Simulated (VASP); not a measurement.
# Ho3F2 (P-3m1) in VASP: single point with PBE

Aim: the single point of Ho3F2 with PBE.

All numbers are computed with VASP 6.6.1; they aren't measurements. Logs are shortened: lines on timing, memory, paths and dates and some standing lists are left out, and cuts for length are marked.

### 1 The cell of the first run

Symmetry: P-3m1, No. 164, trigonal system. The conventional cell has a = 3.796 Å, b = 3.796 Å, c = 9.058 Å, α = 90.00°, β = 90.00°, γ = 120.00°. Ho (site symmetry -3m) has 6 F at 2.28 Å within 3.0 Å. Ho (site symmetry 3m) has 1 F at 2.46 Å within 3.2 Å. Within 3.0 Å of F (site symmetry 3m) lie 4 Ho at 2.28 to 2.46 Å and 3 F at 2.54 Å.

### 2 Single point, PBE

Contents of POSCAR:

```
Ho3F2
1.0
    3.7956726354      0.0000000000      0.0000000000
   -1.8978363177      3.2871489267      0.0000000000
    0.0000000000      0.0000000000      9.0582738243
Ho F
3 2
Direct
    0.0000000000      0.0000000000      0.0000000000
    0.3333333333      0.6666666667      0.6580719451
    0.6666666667      0.3333333333      0.3419280549
    0.3333333333      0.6666666667      0.9293107115
    0.6666666667      0.3333333333      0.0706892885
```

Contents of INCAR.step1:

```
PREC     = Accurate       # precision mode
ENCUT    = 520            # plane-wave cutoff, eV
EDIFF    = 1E-6           # SCF threshold, eV
ISMEAR   = 0              # smearing method
SIGMA    = 0.1            # smearing width, eV
LREAL    = False          # projectors in reciprocal space
LASPH    = True           # aspherical terms in the spheres
NELM     = 200            # most SCF steps
ALGO     = Normal         # electronic algorithm
ISIF     = 2              # what is computed and relaxed
LWAVE    = False          # write WAVECAR
LCHARG   = True           # write CHGCAR
LMAXMIX  = 6              # l up to which the mixer works
GGA      = PE             # functional
NBANDS   = 28             # bands
GGA_COMPAT= False        
NEDOS    = 2001           # points of the DOS
LORBIT   = 11             # projections on sites
```

Contents of KPOINTS.step1:

```
regular mesh
0
Gamma
  12 12 4
```

Contents of INCAR.step2:

```
PREC     = Accurate       # precision mode
ENCUT    = 520            # plane-wave cutoff, eV
EDIFF    = 1E-6           # SCF threshold, eV
ISMEAR   = -5             # smearing method
SIGMA    = 0.1            # smearing width, eV
LREAL    = False          # projectors in reciprocal space
LASPH    = True           # aspherical terms in the spheres
NELM     = 200            # most SCF steps
ALGO     = Normal         # electronic algorithm
ISIF     = 2              # what is computed and relaxed
LWAVE    = False          # write WAVECAR
LCHARG   = False          # write CHGCAR
LMAXMIX  = 6              # l up to which the mixer works
GGA      = PE             # functional
LORBIT   = 11             # projections on sites
NBANDS   = 28             # bands
NEDOS    = 2001           # points of the DOS
ICHARG   = 11             # starting density
GGA_COMPAT= False
```

Contents of KPOINTS.step2:

```
regular mesh
0
Gamma
  18 18 6
```

Potentials or basis: VASP PAW PBE potentials, release 64 (Ho_3, F), 4f in core.

The run is started by

```
$ cat potpaw_PBE.64/Ho_3/POTCAR potpaw_PBE.64/F/POTCAR > POTCAR
$ cp INCAR.step1 INCAR
$ cp KPOINTS.step1 KPOINTS
$ mpirun -np 1 vasp_std > vasp.out
$ cp INCAR.step2 INCAR
$ cp KPOINTS.step2 KPOINTS
$ mpirun -np 1 vasp_std > vasp.out
```

OUTCAR:

```text
PREC = Accurate
   ENCUT = 520
   EDIFF = 1E-6
   ISMEAR = -5
   LREAL = False
   LASPH = True
   NELM = 200
   ISIF = 2
   GGA = PE
   LORBIT = 11
   ICHARG = 11

 ion  position               nearest neighbor table
   1  0.000  0.000  0.000-   4 2.28   5 2.28   4 2.28   5 2.28   5 2.28   4 2.28   2 3.79   3 3.79
                             2 3.79   3 3.79   2 3.79   3 3.79
   2  0.333  0.667  0.658-   4 2.46   3 3.61   3 3.61   3 3.61   1 3.79   1 3.79   1 3.79
   3  0.667  0.333  0.342-   5 2.46   2 3.61   2 3.61   2 3.61   1 3.79   1 3.79   1 3.79
   4  0.333  0.667  0.929-   1 2.28   1 2.28   1 2.28   2 2.46
   5  0.667  0.333  0.071-   1 2.28   1 2.28   1 2.28   3 2.46

  LATTYP: Found a hexagonal cell.
 ALAT       =     3.7956726354
 C/A-ratio  =     2.3864739387

  Lattice vectors:

 A1 = (   3.7956726354,   0.0000000000,   0.0000000000)
 A2 = (  -1.8978363177,   3.2871489267,   0.0000000000)
 A3 = (   0.0000000000,   0.0000000000,   9.0582738243)

Analysis of symmetry for initial positions (statically):
=====================================================================
 Subroutine PRICEL returns:
 Original cell was already a primitive cell.

 Routine SETGRP: Setting up the symmetry group for a
 hexagonal supercell.

 Subroutine GETGRP returns: Found 12 space group operations
 (whereof 12 operations were pure point group operations)
 out of a pool of 24 trial point group operations.

The static configuration has the point symmetry D_3d.

Analysis of symmetry for dynamics (positions and initial velocities):
=====================================================================
 Subroutine PRICEL returns:
 Original cell was already a primitive cell.

 Routine SETGRP: Setting up the symmetry group for a
 hexagonal supercell.

 Subroutine GETGRP returns: Found 12 space group operations
 (whereof 12 operations were pure point group operations)
 out of a pool of 24 trial point group operations.

The dynamic configuration has the point symmetry D_3d.

 Subroutine INISYM returns: Found 12 space group operations
 (whereof 12 operations are pure point group operations),
 and found     1 'primitive' translations

----------------------------------------------------------------------------------------

                                     Primitive cell

  volume of cell :     113.0196

  direct lattice vectors                    reciprocal lattice vectors
     3.795672635  0.000000000  0.000000000     0.263457915  0.152107498  0.000000000
[... 100 lines left out ...]
   ISIF   =      2    stress and relaxation
   ISYM   =      2    0-nonsym 1-usesym 2-fastsym
   POTIM  = 0.5000    time-step for ionic-motion
   TEBEG  =    0.0;   TEEND  =   0.0 temperature during run
   PSTRESS=    0.0 pullay stress
   NELECT =      41.0000    total number of electrons
   NUPDOWN=      -1.0000    fix difference up-down
   EMIN   =  10.00;   EMAX   =-10.00  energy-range for DOS
   EFERMI =   0.00;   METHOD = LEGACY
   ISMEAR =    -5;   SIGMA  =   0.10  broadening in eV -4-tet -1-fermi 0-gaus
   EFERMI_NEDOS =   21; number of points for ismear=-14 and -15
   IALGO  =     38    algorithm
   IMIX   =      4    mixing-type and parameters
     AMIX     =   0.40;   BMIX     =  1.00
     AMIX_MAG =   1.60;   BMIX_MAG =  1.00
  volume/ion in A,a.u.               =      22.60       152.54
  Fermi-wavevector in a.u.,A,eV,Ry     =   1.167575  2.206398 18.547901  1.363232
  Thomas-Fermi vector in A             =   2.304074
   LORBIT       =     11    0 simple, 1 ext, 2 COOP (PROOUT), +10 PAW based schemes
   GGA     = PE    functional components
   LHFCALC =     F    Hartree Fock is set to
   AEXX    =    0.0000 exact exchange contribution
   IVDW    =     0    specifies the selected vdW correction
   LEPSILON=     F    determine dielectric tensor
   LRPA    =     F    only Hartree local field effects (RPA)
 non-spin polarized calculation
 Fermi weights with tetrahedron method with Bloechl corrections
  energy-cutoff  :      520.00
  volume of cell :      113.02
 maximum number of plane-waves:      3064

 number of electron      40.9999994 magnetization

 Free energy of the ion-electron system (eV)
  ---------------------------------------------------
  ext. energy  EPLUGINS =         0.00000000
  ---------------------------------------------------
  free energy    TOTEN  =       -27.14005420 eV

  energy without entropy =      -27.14005420  energy(sigma->0) =      -27.14005420

 E-fermi :   3.6178     XC(G=0):  -9.7962

 val. band max:        3.6741901168   @ k =   0.2222   0.0556   0.5000
 cond. band min:       3.5893917851   @ k =   0.2778   0.2778   0.0000
 fundamental gap:     -0.0847983317
 Fermi energy:         3.6177505356

 k-point     1 :       0.0000    0.0000    0.0000
  band No.  band energies     occupation
      1     -24.1247      2.00000
      2     -23.7771      2.00000
      3     -22.0761      2.00000
      4     -22.0760      2.00000
      5     -21.3565      2.00000
      6     -21.0211      2.00000
[... 733 lines left out ...]
     27       6.6880      0.00000
     28       7.5951      0.00000

 [... further k-points ...]
[... 5 lines left out ...]
  --------------------------------------------------------------------------------------
  -------------------------------------------------------------------------------------
  Total        0.4783842      0.4783842      0.1357533      0.0000000      0.0000000     -0.0000000
  in kB        6.7816261      6.7816261      1.9244541      0.0000000      0.0000000     -0.0000000
  external PRESSURE =       5.1625688 kB  Pullay stress =       0.0000000 kB

 VOLUME and BASIS-vectors are now :
 -----------------------------------------------------------------------------
  energy-cutoff  :      520.00
  volume of cell :      113.02
      direct lattice vectors                 reciprocal lattice vectors
     3.795672635  0.000000000  0.000000000     0.263457915  0.152107498  0.000000000
    -1.897836318  3.287148927  0.000000000     0.000000000  0.304214997  0.000000000
     0.000000000  0.000000000  9.058273824     0.000000000  0.000000000  0.110396309

 POSITION                                       TOTAL-FORCE (eV/Angst)
 -----------------------------------------------------------------------------------
      0.00000      0.00000      0.00000         0.000000      0.000000      0.000000
     -0.00000      2.19143      5.96100         0.000000      0.000000      0.019417
      1.89784      1.09572      3.09728        -0.000000      0.000000     -0.019417
     -0.00000      2.19143      8.41795         0.000000     -0.000000     -0.055912
      1.89784      1.09572      0.64032        -0.000000      0.000000      0.055912
 -----------------------------------------------------------------------------------
    total drift:                                0.000000     -0.000000     -0.000000

  FREE ENERGIE OF THE ION-ELECTRON SYSTEM (eV)
  ---------------------------------------------------
  free  energy   TOTEN  =       -27.1400541984 eV

  energy  without entropy=      -27.1400541984  energy(sigma->0) =      -27.14005420

 total charge

# of ion       s       p       d       tot
------------------------------------------
    1        0.345   6.616   1.216   8.177
    2        0.410   6.439   0.923   7.772
    3        0.410   6.439   0.923   7.772
    4        1.741   4.404   0.000   6.145
    5        1.741   4.404   0.000   6.145
--------------------------------------------------
tot          4.648  28.302   3.062  36.011
```

OSZICAR.step1:

```text
N       E                     dE             d eps       ncg     rms          rms(c)
DAV:   1     0.506317392456E+03    0.50632E+03   -0.16748E+04  4288   0.138E+03
DAV:   2     0.680941282363E+02   -0.43822E+03   -0.42769E+03  5828   0.667E+02
DAV:   3    -0.222635143703E+02   -0.90358E+02   -0.87850E+02  6808   0.219E+02
DAV:   4    -0.282050774402E+02   -0.59416E+01   -0.58719E+01  6392   0.560E+01
DAV:   5    -0.283903735380E+02   -0.18530E+00   -0.18456E+00  6608   0.140E+01    0.327E+01
DAV:   6    -0.271020284765E+02    0.12883E+01   -0.64518E+00  6256   0.168E+01    0.208E+01
DAV:   7    -0.271492517217E+02   -0.47223E-01   -0.62303E-01  6512   0.645E+00    0.522E+00
DAV:   8    -0.271536235841E+02   -0.43719E-02   -0.64700E-02  6616   0.203E+00    0.412E-01
DAV:   9    -0.271526093115E+02    0.10143E-02   -0.10084E-02  6520   0.598E-01    0.194E-01
DAV:  10    -0.271524333196E+02    0.17599E-03   -0.12561E-03  6568   0.284E-01    0.595E-02
DAV:  11    -0.271524695293E+02   -0.36210E-04   -0.19508E-04  6632   0.116E-01    0.232E-02
DAV:  12    -0.271524716266E+02   -0.20973E-05   -0.30352E-05  6608   0.439E-02    0.852E-03
DAV:  13    -0.271524715178E+02    0.10875E-06   -0.30454E-06  4096   0.142E-02
   1 F= -.27152472E+02 E0= -.27143647E+02  d E =-.176482E-01
```

Wall time 9.2 min (1 thread of Intel Xeon Platinum 8259CL at 2.50GHz (Skylake/Cascade Lake), shared host); peak memory 0.59 GiB.

Results:

| Item | Value |
| --- | --- |
| Valence electrons inside the program's atomic spheres | Ho 8.18, 7.77 (each value once); F 6.14 |

Caveat: spin-orbit coupling is left out, which moves the levels of the heavy elements; the 4f electrons are frozen in the core, so they carry no moment and show no levels; the run has no spin polarisation.
